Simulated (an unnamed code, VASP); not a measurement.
**HC in VASP and in the unnamed code**

```
C H
1.0
    12.00000    0.00000    0.00000
     0.00000   12.50000    0.00000
     0.00000    0.00000   13.00000
C H
2 2
Direct
  0.50000 0.50000 0.54640
  0.50000 0.50000 0.45360
  0.50000 0.50000 0.37126
  0.50000 0.50000 0.62874
```

Alike in both runs: functional PBE; k mesh 1 × 1 × 1; no spin polarisation.

The unnamed code relaxed the structure, and its values are those at the end. VASP's run is a single point on that final structure, the one shown.

```csv
,VASP,unnamed code
version,VASP 6.6.1,unnamed code
potentials or method,"VASP PAW PBE potentials, release 64 (C_h, H_h)","scalar-relativistic, plane waves, PAW"
plane-wave cutoff (eV),1000,420
occupations,"gaussian, width 0.01 eV",fixed
valence electrons in the cell,10,10
```

```tsv
	VASP	unnamed code	unnamed code less VASP
rms of the force components (eV/Å)	0.006	0.000	-0.0060
```

Cost of the runs:

- unnamed code: 3 s of wall time on 8 threads of an Arm Neoverse V2, started by `dft run input.yaml --threads 8 --pin off --max-ram 12288MiB --backend cpu --events-out ev --progress --plain --runs-dir out`.

Each run was timed once on a host shared with other jobs, which can slow it. The unnamed code's time covers its whole relaxation, of 5 steps. The unnamed code was a development build.
